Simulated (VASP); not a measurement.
A run of VASP 6.6.1 is set up as follows.

Contents of INCAR:

```
  PREC = Accurate
  ENCUT = 600
  EDIFF = 1E-6
  ISMEAR = -1
  SIGMA = 0.05
  LREAL = False
  LASPH = True
  NELM = 120
  ALGO = Normal
  ISIF = 2
  LWAVE = False
  LCHARG = False
  GGA = RE
  NBANDS = 16
  GGA_COMPAT = False
```

The input KPOINTS:

```
regular mesh
0
Gamma
  14 14 3
```

The input POSCAR:

```
C
1.0
    2.4067774238      0.0000000000      0.0000000000
   -1.2033887119      2.0843303903      0.0000000000
    0.0000000000      0.0000000000      9.9172159282
C
4
Direct
    0.0000000000      0.0000000000      0.2500000000
    1.0000000000      1.0000000000      0.7500000000
    0.3333333333      0.6666666667      0.2500000000
    0.6666666667      0.3333333333      0.7500000000
```

Potentials or basis: VASP PAW PBE potentials, release 64 (C).

Command:

```sh
$ cat potpaw_PBE.64/C/POTCAR > POTCAR
$ mpirun -np 1 vasp_std > vasp.out
```

Estimate the pressure.

17.1 GPa.

Stress tensor (GPa, compression positive):
```
25.78  0.00  0.00
 0.00 25.78  0.00
 0.00  0.00 -0.20
```

Caveat: the stress differs along the axes, from -0 to 26 GPa; this functional lacks dispersion, which binds layers or chains, so the pressure and a relaxed spacing across them are unreliable; the PAW data sets were made with another functional, which shifts forces and pressure a little.

Timing: the revPBE single point behind this (4 atoms in its input) took 34 s of wall time on one MPI rank of Intel Xeon 8481C. The host was shared with other jobs, which can slow a run.
